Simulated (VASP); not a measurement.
# Ge (Fd-3m) in VASP: single point with PBE+D3(BJ)

Aim: the single point of Ge with PBE+D3(BJ).

Everything below comes from runs of VASP 6.6.1. Logs are shortened: lines on timing, memory, paths and dates and some standing lists are left out, and cuts for length are marked.

### 1 The cell of the first run

The structure is cubic, space group Fd-3m (No. 227). The conventional cell has a = 5.700 Å, b = 5.700 Å, c = 5.700 Å, α = 90.00°, β = 90.00°, γ = 90.00°. Within 3.3 Å of Ge (site symmetry -43m) lie 4 Ge at 2.47 Å.

### 2 Single point, PBE+D3(BJ)

POSCAR reads:

```
Ge
1.0
    0.0000000000      2.8500629892      2.8500629892
    2.8500629892      0.0000000000      2.8500629892
    2.8500629892      2.8500629892      0.0000000000
Ge
2
Direct
    0.0000000000      0.0000000000      0.0000000000
    0.2500000000      0.2500000000      0.2500000000
```

INCAR.step1 reads:

```
SYSTEM = Ge
PREC     = Accurate       ! precision mode
ENCUT    = 410            ! plane-wave cutoff, eV
EDIFF    = 1E-6           ! SCF threshold, eV
ISMEAR   = 0              ! smearing method
SIGMA    = 0.1            ! smearing width, eV
LREAL    = .False.        ! projectors in reciprocal space
LASPH    = .True.         ! aspherical terms in the spheres
NELM     = 120            ! most SCF steps
ALGO     = Normal         ! electronic algorithm
ISIF     = 2              ! what is computed and relaxed
LWAVE    = .False.        ! write WAVECAR
LCHARG   = .True.         ! write CHGCAR
GGA      = PE             ! functional
IVDW     = 12             ! dispersion correction
NBANDS   = 21             ! bands
GGA_COMPAT= .False.      
NEDOS    = 2001           ! points of the DOS
LORBIT   = 11             ! projections on sites
```

KPOINTS.step1 reads:

```
Automatic mesh
0
Gamma
  12 12 12
  0 0 0
```

INCAR.step2 reads:

```
SYSTEM = Ge
PREC     = Accurate       ! precision mode
ENCUT    = 410            ! plane-wave cutoff, eV
EDIFF    = 1E-6           ! SCF threshold, eV
ISMEAR   = -5             ! smearing method
SIGMA    = 0.1            ! smearing width, eV
LREAL    = .False.        ! projectors in reciprocal space
LASPH    = .True.         ! aspherical terms in the spheres
NELM     = 120            ! most SCF steps
ALGO     = Normal         ! electronic algorithm
ISIF     = 2              ! what is computed and relaxed
LWAVE    = .False.        ! write WAVECAR
LCHARG   = .False.        ! write CHGCAR
GGA      = PE             ! functional
IVDW     = 12             ! dispersion correction
LORBIT   = 11             ! projections on sites
NEDOS    = 2001           ! points of the DOS
ICHARG   = 11             ! starting density
GGA_COMPAT= .False.
```

KPOINTS.step2 reads:

```
Automatic mesh
0
Gamma
  18 18 18
  0 0 0
```

Potentials or basis: VASP PAW PBE potentials, release 64 (Ge_d).

Launch:

```sh
cat potpaw_PBE.64/Ge_d/POTCAR > POTCAR
cp INCAR.step1 INCAR
cp KPOINTS.step1 KPOINTS
mpirun -np 1 vasp_std > vasp.out
cp INCAR.step2 INCAR
cp KPOINTS.step2 KPOINTS
mpirun -np 1 vasp_std > vasp.out
```

OUTCAR:

```text
SYSTEM = Ge
   PREC = Accurate
   ENCUT = 410
   EDIFF = 1E-6
   ISMEAR = -5
   LREAL = .False.
   LASPH = .True.
   NELM = 120
   ISIF = 2
   GGA = PE
   IVDW = 12
   LORBIT = 11
   ICHARG = 11
 IVDW          = 12

 ion  position               nearest neighbor table
   1  0.000  0.000  0.000-   2 2.47   2 2.47   2 2.47   2 2.47
   2  0.250  0.250  0.250-   1 2.47   1 2.47   1 2.47   1 2.47

  LATTYP: Found a face centered cubic cell.
 ALAT       =     5.7001259784

  Lattice vectors:

 A1 = (   0.0000000000,   2.8500629892,   2.8500629892)
 A2 = (   2.8500629892,   0.0000000000,   2.8500629892)
 A3 = (   2.8500629892,   2.8500629892,   0.0000000000)

Analysis of symmetry for initial positions (statically):
=====================================================================
 Subroutine PRICEL returns:
 Original cell was already a primitive cell.

 Routine SETGRP: Setting up the symmetry group for a
 face centered cubic supercell.

 Subroutine GETGRP returns: Found 48 space group operations
 (whereof 24 operations were pure point group operations)
 out of a pool of 48 trial point group operations.

The static configuration has the point symmetry T_d .
 The point group associated with its full space group is O_h .

Analysis of symmetry for dynamics (positions and initial velocities):
=====================================================================
 Subroutine PRICEL returns:
 Original cell was already a primitive cell.

 Routine SETGRP: Setting up the symmetry group for a
 face centered cubic supercell.

 Subroutine GETGRP returns: Found 48 space group operations
 (whereof 24 operations were pure point group operations)
 out of a pool of 48 trial point group operations.

The dynamic configuration has the point symmetry T_d .
 The point group associated with its full space group is O_h .

 Subroutine INISYM returns: Found 48 space group operations
 (whereof 24 operations are pure point group operations),
 and found     1 'primitive' translations

----------------------------------------------------------------------------------------

                                     Primitive cell

  volume of cell :      46.3013

  direct lattice vectors                    reciprocal lattice vectors
     0.000000000  2.850062989  2.850062989    -0.175434719  0.175434719  0.175434719
     2.850062989  0.000000000  2.850062989     0.175434719 -0.175434719  0.175434719
     2.850062989  2.850062989  0.000000000     0.175434719  0.175434719 -0.175434719

  length of vectors
     4.030597733  4.030597733  4.030597733     0.303861847  0.303861847  0.303861847

  position of ions in fractional coordinates (direct lattice)
     0.000000000  0.000000000  0.000000000
     0.250000000  0.250000000  0.250000000

  ion indices of the primitive-cell ions
   primitive index   ion index
                 1           1
                 2           2

----------------------------------------------------------------------------------------

 KPOINTS: Automatic mesh

Automatic generation of k-mesh.
 Grid dimensions read from file:
 generate k-points for:   18   18   18

 Generating k-lattice:

  Cartesian coordinates                     Fractional coordinates (reciprocal lattice)
    -0.009746373  0.009746373  0.009746373     0.055555556  0.000000000  0.000000000
     0.009746373 -0.009746373  0.009746373     0.000000000  0.055555556  0.000000000
     0.009746373  0.009746373 -0.009746373     0.000000000  0.000000000  0.055555556

  Length of vectors
     0.016881214  0.016881214  0.016881214

  Shift w.r.t. Gamma in fractional coordinates (k-lattice)
     0.000000000  0.000000000  0.000000000

 TETIRR: Found    806 inequivalent tetrahedra from    34992

 Subroutine IBZKPT returns following result:
 ===========================================

 Found    195 irreducible k-points:

 Following reciprocal coordinates:
            Coordinates               Weight
  0.000000  0.000000  0.000000      1.000000
  0.055556  0.000000  0.000000      8.000000
  0.111111  0.000000  0.000000      8.000000
  0.166667  0.000000  0.000000      8.000000
  0.222222  0.000000  0.000000      8.000000
  0.277778  0.000000  0.000000      8.000000
[... 16 lines left out ...]
 -0.277778  0.055556  0.000000     24.000000
 -0.222222  0.055556  0.000000     24.000000
 [... further k-points ...]
   k-points           NKPTS =    195   k-points in BZ     NKDIM =    195   number of bands    NBANDS=     18
   number of dos      NEDOS =   2001   number of ions     NIONS =      2
   total plane-waves  NPLWV =  21952
   dimension x,y,z NGX =    28 NGY =   28 NGZ =   28
   dimension x,y,z NGXF=    56 NGYF=   56 NGZF=   56
   ions per type =               2
   NGX,Y,Z   is equivalent  to a cutoff of  11.55, 11.55, 11.55 a.u.
   NGXF,Y,Z  is equivalent  to a cutoff of  23.10, 23.10, 23.10 a.u.
 SYSTEM =  Ge
   PREC   = accura    normal or accurate (medium, high low for compatibility)
   ISTART =      0    job   : 0-new  1-cont  2-samecut
   ICHARG =     11    charge: 1-file 2-atom 10-const
   ISPIN  =      1    spin polarized calculation?
   LNONCOLLINEAR =      F non collinear calculations
   LSORBIT =      F    spin-orbit coupling
   LASPH  =      T    aspherical Exc in radial PAW
   ENCUT  =  410.0 eV  30.13 Ry    5.49 a.u.   6.65  6.65  6.65*2*pi/ulx,y,z
   NELM   =    120;   NELMIN=  2; NELMDL=  0     # of ELM steps
   EDIFF  = 0.1E-05   stopping-criterion for ELM
   LREAL  =      F    real-space projection
   EDIFFG = 0.1E-04   stopping-criterion for IOM
   NSW    =      0    number of steps for IOM
   IBRION =     -1    ionic relax: 0-MD 1-quasi-New 2-CG
   NFREE  =      0    steps in history (QN), initial steepest desc. (CG)
   ISIF   =      2    stress and relaxation
   ISYM   =      2    0-nonsym 1-usesym 2-fastsym
   POTIM  = 0.5000    time-step for ionic-motion
   TEBEG  =    0.0;   TEEND  =   0.0 temperature during run
   PSTRESS=    0.0 pullay stress
   NELECT =      28.0000    total number of electrons
   NUPDOWN=      -1.0000    fix difference up-down
   EMIN   =  10.00;   EMAX   =-10.00  energy-range for DOS
   EFERMI =   0.00;   METHOD = LEGACY
   ISMEAR =    -5;   SIGMA  =   0.10  broadening in eV -4-tet -1-fermi 0-gaus
   EFERMI_NEDOS =   21; number of points for ismear=-14 and -15
   IALGO  =     38    algorithm
   IMIX   =      4    mixing-type and parameters
     AMIX     =   0.40;   BMIX     =  1.00
     AMIX_MAG =   1.60;   BMIX_MAG =  1.00
  volume/ion in A,a.u.               =      23.15       156.23
  Fermi-wavevector in a.u.,A,eV,Ry     =   1.384405  2.616145 26.076603  1.916576
  Thomas-Fermi vector in A             =   2.508912
   LORBIT       =     11    0 simple, 1 ext, 2 COOP (PROOUT), +10 PAW based schemes
   GGA     = PE    functional components
   LHFCALC =     F    Hartree Fock is set to
   AEXX    =    0.0000 exact exchange contribution
   IVDW    =    12    specifies the selected vdW correction
   LEPSILON=     F    determine dielectric tensor
   LRPA    =     F    only Hartree local field effects (RPA)
 non-spin polarized calculation
 Fermi weights with tetrahedron method with Bloechl corrections
  energy-cutoff  :      410.00
  volume of cell :       46.30
 maximum number of plane-waves:       895

 number of electron      27.9999974 magnetization

 Free energy of the ion-electron system (eV)
  ---------------------------------------------------
  ext. energy  EPLUGINS =         0.00000000
  ---------------------------------------------------
  free energy    TOTEN  =        -9.02919688 eV

  energy without entropy =       -9.02919688  energy(sigma->0) =       -9.02919688

 E-fermi :   4.7731     XC(G=0):  -9.8191

 val. band max:        4.7720639119   @ k =   0.0000   0.0000   0.0000
 cond. band min:       4.7720654796   @ k =   0.0000   0.0000   0.0000
 fundamental gap:      0.0000015678
 Fermi energy:         4.7731412809

 k-point     1 :       0.0000    0.0000    0.0000
  band No.  band energies     occupation
      1     -20.0045      2.00000
      2     -20.0045      2.00000
      3     -20.0045      2.00000
      4     -19.9697      2.00000
      5     -19.9697      2.00000
      6     -19.7717      2.00000
[... 10 lines left out ...]
     17       7.3209      0.00000
     18       7.3209      0.00000

 k-point     2 :       0.0556    0.0000    0.0000
  band No.  band energies     occupation
      1     -20.0063      2.00000
      2     -20.0063      2.00000
      3     -20.0038      2.00000
      4     -19.9671      2.00000
      5     -19.9671      2.00000
      6     -19.7751      2.00000
[... 10 lines left out ...]
     17       7.4225      0.00000
     18       7.4695      0.00000

 k-point     3 :       0.1111    0.0000    0.0000
  band No.  band energies     occupation
      1     -20.0106      2.00000
      2     -20.0106      2.00000
      3     -20.0024      2.00000
      4     -19.9609      2.00000
      5     -19.9609      2.00000
      6     -19.7813      2.00000
[... 10 lines left out ...]
     17       7.6799      0.00000
     18       8.0070      0.00000

 k-point     4 :       0.1667    0.0000    0.0000
  band No.  band energies     occupation
      1     -20.0154      2.00000
      2     -20.0154      2.00000
      3     -20.0003      2.00000
      4     -19.9534      2.00000
      5     -19.9534      2.00000
      6     -19.7877      2.00000
[... 375 lines left out ...]
      4     -19.9360      2.00000
      5     -19.9289      2.00000
      6     -19.8084      2.00000
[... 10 lines left out ...]
     17       8.6326      0.00000
     18      11.7017      0.00000

 k-point    23 :      -0.2778    0.0556    0.0000
  band No.  band energies     occupation
      1     -20.0264      2.00000
      2     -20.0235      2.00000
      3     -19.9916      2.00000
      4     -19.9405      2.00000
      5     -19.9328      2.00000
      6     -19.8064      2.00000
[... 10 lines left out ...]
     17       8.6348      0.00000
     18      10.9253      0.00000

 k-point    24 :      -0.2222    0.0556    0.0000
  band No.  band energies     occupation
      1     -20.0237      2.00000
      2     -20.0198      2.00000
      3     -19.9955      2.00000
      4     -19.9462      2.00000
      5     -19.9387      2.00000
      6     -19.8025      2.00000
[... 10 lines left out ...]
     17       8.4945      0.00000
     18      10.0944      0.00000

 [... further k-points ...]

------------------------ aborting loop because EDIFF is reached ----------------------------------------

 Edisp (eV)   -0.58077

 E8    (eV) :    -0.2602

  FORCE on cell =-STRESS in cart. coord.  units (eV):
  Direction    XX          YY          ZZ          XY          YZ          ZX
  --------------------------------------------------------------------------------------
  -------------------------------------------------------------------------------------
  Total      -0.20483    -0.20483    -0.20483    -0.00000     0.00000    -0.00000
  in kB      -7.08771    -7.08771    -7.08771    -0.00000     0.00000    -0.00000
  external pressure =       -7.09 kB  Pullay stress =        0.00 kB

 VOLUME and BASIS-vectors are now :
 -----------------------------------------------------------------------------
  energy-cutoff  :      410.00
  volume of cell :       46.30
      direct lattice vectors                 reciprocal lattice vectors
     0.000000000  2.850062989  2.850062989    -0.175434719  0.175434719  0.175434719
     2.850062989  0.000000000  2.850062989     0.175434719 -0.175434719  0.175434719
     2.850062989  2.850062989  0.000000000     0.175434719  0.175434719 -0.175434719

 POSITION                                       TOTAL-FORCE (eV/Angst)
 -----------------------------------------------------------------------------------
      0.00000      0.00000      0.00000         0.000000      0.000000      0.000000
      1.42503      1.42503      1.42503        -0.000000     -0.000000     -0.000000
 -----------------------------------------------------------------------------------
    total drift:                                0.000000      0.000000      0.000000

  FREE ENERGIE OF THE ION-ELECTRON SYSTEM (eV)
  ---------------------------------------------------
  free  energy   TOTEN  =        -9.6099678587 eV

  energy  without entropy=       -9.6099678587  energy(sigma->0) =       -9.60996786

 total charge

# of ion       s       p       d       tot
------------------------------------------
    1        1.133   1.241  10.020  12.394
    2        1.133   1.241  10.020  12.394
--------------------------------------------------
tot          2.265   2.483  20.040  24.788
```

Wall time 97 s (1 thread of Intel Xeon 8481C, shared host); peak memory 0.22 GiB.

Results:

* Valence electrons inside the program's atomic spheres: Ge 12.39
* Dispersion energy per atom: -0.290 eV
